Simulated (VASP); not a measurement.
Runs of VASP 6.6.1 on Ag2IBr. Symmetry: P4/mmm, No. 123, tetragonal system. Conventional cell: a = 4.241 Å, b = 4.241 Å, c = 5.906 Å, α = 90.00°, β = 90.00°, γ = 90.00°. Br (site symmetry 4/mmm) has 6 Ag at 2.95 to 3.00 Å within 3.9 Å. Ag (site symmetry 4/mmm) has 2 Br at 2.95 Å and 4 I at 3.00 Å within 3.9 Å. Ag (site symmetry 4/mmm) has 2 I at 2.95 Å and 4 Br at 3.00 Å within 3.9 Å. Within 3.9 Å of I (site symmetry 4/mmm) lie 6 Ag at 2.95 to 3.00 Å. 

| k mesh | smearing | gap on the mesh (eV) | pressure (GPa) |
| --- | --- | --- | --- |
| 4 × 4 × 4 | gaussian 0.001 eV | 0.53 | 0.9 |
| 4 × 4 × 4 | methfessel-paxton 0.2 eV | 0.53 | 0.9 |
| 8 × 8 × 1 | gaussian 0.01 eV | 0.64 | (a) |
| 4 × 4 × 4 | gaussian 0.01 eV | 0.53 | 0.9 |

Alike in all rows: task single point; level PBE; potentials or basis VASP PAW PBE potentials, release 64 (Br, Ag, I); no spin polarisation; cell as given; cutoff (eV) 500.

Task: Fill in the values left out.

Result: (a) -2.4.

Caveats: some runs use coarse meshes; semilocal functionals underestimate gaps, and a narrow one can read as zero; spin-orbit coupling is left out, which moves the levels of the heavy elements.

A k mesh can miss the band edges, and the runs leave out spin-orbit coupling on Ag, Br, I.

Run times: 4 timed runs behind this (PBE single point; inputs of 4 atoms) took 27 to 60 s of wall time each, on one MPI rank of Intel Xeon (Emerald Rapids) or Intel Xeon 8481C. Launch command: `mpirun -np 1 vasp_std > vasp.out`. The hosts were shared, so the times are rough.
